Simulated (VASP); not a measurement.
Write the native input for VASP 6.6.1 that does the following.

```yaml
Task: electric field gradients
Functional: PBE
Potentials_or_basis: VASP PAW PBE potentials, release 64 (Ca_sv, O)
Cutoff: 520 eV
k_mesh: 12 × 12 × 12
Occupations: fermi-dirac, width 0.05 eV
Spin: no spin polarisation
Dipole_correction: no
Further_INCAR_settings: ALGO = Normal; EDIFF = 1e-08; NBANDS = 15
```

The structure of CaO (rocksalt type) lies in POSCAR:

```
CaO
1.0
    0.0000000000      2.4312611803      2.4312611803
    2.4312611803      0.0000000000      2.4312611803
    2.4312611803      2.4312611803      0.0000000000
Ca O
1 1
Direct
    0.0000000000      0.0000000000      0.0000000000
    0.5000000000      0.5000000000      0.5000000000
```

The input as run:

INCAR

```
SYSTEM = CaO
ALGO = Normal
EDIFF = 1E-8
ENCUT = 520
GGA = PE
ISIF = 2
ISMEAR = -1
LASPH = .True.
LCHARG = .False.
LEFG = .True.
LREAL = .False.
LWAVE = .False.
NBANDS = 15
NELM = 60
PREC = Accurate
SIGMA = 0.05
```

KPOINTS

```
k-points
0
Gamma
  12 12 12
  0 0 0
```

Potentials or basis: VASP PAW PBE potentials, release 64 (Ca_sv, O).

Run with:

```console
$ cat potpaw_PBE.64/Ca_sv/POTCAR potpaw_PBE.64/O/POTCAR > POTCAR
$ mpirun -np 1 vasp_std > vasp.out
```

Results of the run:

- Pressure: -1.5 GPa
- Band gap on the k mesh: 3.64 eV (least direct gap 4.02 eV)
- Largest electric field gradient by atom: under 0.05 V/Å² on every atom

It took 63 s on 1 thread of Intel Xeon 8259CL, on a shared host, peak memory 0.18 GiB.
